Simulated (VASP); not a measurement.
Write the native input for VASP 6.6.1 that does the following.

```
Task                   : single point
Functional             : PBE
Potentials or basis    : VASP PAW PBE potentials, release 64 (Al, O)
Cutoff                 : 520 eV
k mesh                 : 1 × 1 × 1, shifted
Occupations            : fermi-dirac, width 0.01 eV
Spin                   : no spin polarisation
Dipole correction      : no
Further INCAR settings : LREAL = Auto; ALGO = Normal; EDIFF = 1e-06; NBANDS = 125
```

The structure of Al16O25 (a cell with a defect) lies in POSCAR:

```
Al16O25
1.0
    2.4039417600      1.3879164200      4.3742070900
   -4.8078835200      2.7758328500      8.7484141900
    0.0000000000     -5.5516656900      8.7484141900
Al O
16 25
Direct
    0.6381898727      0.3304879302      0.3265769344
    0.8444990482      0.4331740068      0.4287847222
    0.1467982414      0.0707332710      0.0727509889
    0.3401075371      0.1838222657      0.1858858187
    0.6710701297      0.3281602219      0.8127596995
    0.8158059653      0.4438666772      0.9284366627
    0.1459344345      0.0779464802      0.5760211262
    0.3552592520      0.1784390968      0.6749527289
    0.6381555815      0.8304653034      0.3250861757
    0.8487956006      0.9315135937      0.4261306706
    0.1316565148      0.5816778713      0.0781606994
    0.3410286732      0.6805995474      0.1786405864
    0.6424408355      0.8278196084      0.8234067631
    0.8487035887      0.9300465987      0.9260973926
    0.1395119042      0.5810252537      0.5736201767
    0.3474286841      0.6829751430      0.6755639414
    0.4383840918      0.0337400348      0.3767122619
    0.9393170532      0.1309140088      0.2771662071
    0.0413068898      0.3820605379      0.2353414514
    0.7434321798      0.2298624850      0.0267555713
    0.2462018515      0.2824863806      0.4736309415
    0.5273077762      0.4810473428      0.1319840263
    0.4456226627      0.0212607428      0.8745525425
    0.9595950083      0.1246224544      0.7755680110
    0.0455253028      0.3839478789      0.7154799721
    0.7448169092      0.2263002999      0.5319845008
    0.3383044177      0.2437927049      0.9095063890
    0.5497673366      0.4812085602      0.6239238604
    0.4329393412      0.5342726599      0.3771266936
    0.9284693540      0.6338771485      0.2808489988
    0.0485490669      0.8798944276      0.2228536054
    0.7421507563      0.7245956126      0.0302852500
    0.2434803796      0.7847976455      0.4717925754
    0.5475880396      0.9794399795      0.1256820269
    0.4413984421      0.5411229272      0.8726500621
    0.9371751999      0.6326851843      0.7753744215
    0.0539993131      0.8794733872      0.7223178709
    0.7434688430      0.7297964501      0.5267979890
    0.2406984625      0.7829961496      0.9741149643
    0.5584596513      0.9757592044      0.6227171282
    1.1484738692      0.3471473381      0.0128617359
```

These files were run (other wordings do the same):

INCAR

```
SYSTEM = Al16O25
PREC = Accurate
ENCUT = 520
EDIFF = 1E-6
ISMEAR = -1
SIGMA = 0.01
LREAL = Auto
LASPH = .TRUE.
NELM = 120
ALGO = Normal
ISIF = 2
LWAVE = .FALSE.
LCHARG = .FALSE.
GGA = PE
NBANDS = 125
GGA_COMPAT = .FALSE.
```

KPOINTS

```
Automatic mesh
0
Gamma
  1 1 1
  0.25 0.25 0.25
```

Potentials or basis: VASP PAW PBE potentials, release 64 (Al, O).

The run is started by

```sh
$ cat potpaw_PBE.64/Al/POTCAR potpaw_PBE.64/O/POTCAR > POTCAR
$ mpirun -np 1 vasp_std > vasp.out
```

It gave:

| Property | Result |
| --- | --- |
| Pressure | 5.4 GPa |
| Largest force | 0.254 eV/Å |
| Band gap on the k mesh | 4.97 eV |

Caveat: the k points lie up to 1.22 Å⁻¹ apart.

Run time: 2.7 min on 1 thread of Intel Xeon 8481C, with other jobs on the host, peak memory 0.52 GiB.
